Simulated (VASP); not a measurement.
Set up this calculation in VASP 6.6.1, as the native input.

```
Task                   : single point
Functional             : r2SCAN
Potentials or basis    : VASP PAW PBE potentials, release 64 (Li_sv, Nb_sv, O)
Cutoff                 : 520 eV
k mesh                 : 6 × 6 × 4
Occupations            : gaussian, width 0.02 eV
Spin                   : no spin polarisation
Dipole correction      : no
Further INCAR settings : ALGO = Normal; EDIFF = 1e-06; NBANDS = 40
```

The system is Li5NbO5.

```
Li Nb O
1.0
     4.90866   -2.03514    0.00237
     4.90866    2.03514    0.00237
    -1.89394    0.00000    5.42924
Li Nb O
5 1 5
Direct
  0.71252 0.71252 0.34437
  0.69091 0.69091 0.86160
  0.00000 0.00000 0.50000
  0.30909 0.30909 0.13840
  0.28748 0.28748 0.65563
  0.00000 0.00000 0.00000
  0.85378 0.85378 0.17373
  0.84236 0.84236 0.68210
  0.50000 0.50000 0.00000
  0.15764 0.15764 0.31790
  0.14622 0.14622 0.82627
```

This cell differs from its parent crystal: biaxial strain in the a-b plane: +1.5 %.

These files were run (other wordings do the same):

POSCAR

```
Li5NbO5
1.0
    4.9086579086     -2.0351360313      0.0023718855
    4.9086579086      2.0351360313      0.0023718855
   -1.8939371291      0.0000000000      5.4292431102
Li Nb O
5 1 5
Direct
    0.7125211951      0.7125211951      0.3443682403
    0.6909067330      0.6909067330      0.8616028655
    0.0000000000      0.0000000000      0.5000000000
    0.3090932670      0.3090932670      0.1383971345
    0.2874788049      0.2874788049      0.6556317597
    0.0000000000      0.0000000000      0.0000000000
    0.8537799533      0.8537799533      0.1737288567
    0.8423584656      0.8423584656      0.6820998110
    0.5000000000      0.5000000000      0.0000000000
    0.1576415344      0.1576415344      0.3179001890
    0.1462200467      0.1462200467      0.8262711433
```

INCAR.step1

```
SYSTEM = Li5NbO5
PREC = Accurate
ENCUT = 520
ISMEAR = 0
SIGMA = 0.02
LREAL = .False.
LASPH = .True.
NELM = 80
NBANDS = 40
GGA = PE
ALGO = Normal
EDIFF = 1E-4
LWAVE = .True.
LCHARG = .False.
```

INCAR.step2

```
SYSTEM = Li5NbO5
PREC = Accurate
ENCUT = 520
EDIFF = 1E-6
ISMEAR = 0
SIGMA = 0.02
LREAL = .False.
LASPH = .True.
NELM = 80
ALGO = Normal
ISIF = 2
LWAVE = .False.
LCHARG = .True.
METAGGA = R2SCAN
LMIXTAU = .True.
LELF = .True.
LVHAR = .True.
NBANDS = 40
ISTART = 1
```

KPOINTS

```
Automatic mesh
0
Gamma
  6 6 4
  0 0 0
```

Potentials or basis: VASP PAW PBE potentials, release 64 (Li_sv, Nb_sv, O).

Command:

```bash
$ cat potpaw_PBE.64/Li_sv/POTCAR potpaw_PBE.64/Nb_sv/POTCAR potpaw_PBE.64/O/POTCAR > POTCAR
$ cp INCAR.step1 INCAR
$ mpirun -np 1 vasp_std > vasp.out
$ cp INCAR.step2 INCAR
$ mpirun -np 1 vasp_std > vasp.out
```

Results of the run:

```
Largest force          : 0.285 eV/Å
Band gap on the k mesh : 3.58 eV (least direct gap 3.66 eV)
```

Caveat: the cell differs from its parent crystal (biaxial strain in the a-b plane: +1.5 %); the PAW data sets were made with another functional, which shifts forces and pressure a little.

Wall time 17 min on 1 thread of Intel(R) Xeon(R) Platinum 8488C (Sapphire Rapids), with other jobs on the host, peak memory 0.39 GiB.
